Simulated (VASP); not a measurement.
Wanted: the native input for a VASP 6.6.1 run.

| Quantity | Value |
| --- | --- |
| Task | single point |
| Functional | PBEsol |
| Potentials or basis | VASP PAW PBE potentials, release 64 (Mn_pv, O) |
| Cutoff | 520 eV |
| k mesh | 10 × 10 × 10 |
| Occupations | fermi-dirac, width 0.05 eV |
| Spin | no spin polarisation |
| Dipole correction | no |
| Further INCAR settings | ALGO = Normal; EDIFF = 1e-06; NBANDS = 62 |

The structure of MnO2 lies in POSCAR:

```
MnO2
1.0
   -4.9075000000      4.9075000000      1.4235000000
    4.9075000000     -4.9075000000      1.4235000000
    4.9075000000      4.9075000000     -1.4235000000
Mn O
4 8
Direct
    0.8300000000      0.6500000000      0.4800000000
    0.6500000000      0.1700000000      0.8200000000
    0.1700000000      0.3500000000      0.5200000000
    0.3500000000      0.8300000000      0.1800000000
    0.4580000000      0.1600000000      0.6180000000
    0.1600000000      0.5420000000      0.7020000000
    0.5420000000      0.8400000000      0.3820000000
    0.8400000000      0.4580000000      0.2980000000
    0.2050000000      0.1600000000      0.3650000000
    0.1600000000      0.7950000000      0.9550000000
    0.7950000000      0.8400000000      0.6350000000
    0.8400000000      0.2050000000      0.0450000000
```

These files were run (other wordings do the same):

INCAR

```
PREC = Accurate
ENCUT = 520
EDIFF = 1E-6
ISMEAR = -1
SIGMA = 0.05
LREAL = F
LASPH = T
NELM = 60
ALGO = Normal
ISIF = 2
LWAVE = F
LCHARG = T
GGA = PS
LVHAR = T
NBANDS = 62
KPAR = 4
```

KPOINTS

```
regular mesh
0
Gamma
  10 10 10
```

Potentials or basis: VASP PAW PBE potentials, release 64 (Mn_pv, O).

The run is started by

```console
$ cat potpaw_PBE.64/Mn_pv/POTCAR potpaw_PBE.64/O/POTCAR > POTCAR
$ mpirun -np 4 vasp_std > vasp.out
```

Results of the run:

```
Pressure               : -11.3 GPa
Largest force          : 1.375 eV/Å
Band gap on the k mesh : zero (bands 50 and 51 overlap by 0.44 eV)
```

Caveat: the cell stands under tension; the PAW data sets were made with another functional, which shifts forces and pressure a little; the run has no spin polarisation; semilocal functionals often make such compounds metallic where correlation or magnetic order opens a gap, which also shifts bond lengths.

It took 15 min on 4 MPI ranks on Intel(R) Xeon(R) Platinum 8259CL CPU @ 2.50GHz (Skylake/Cascade Lake), with other jobs on the host, peak memory 0.99 GiB a rank.
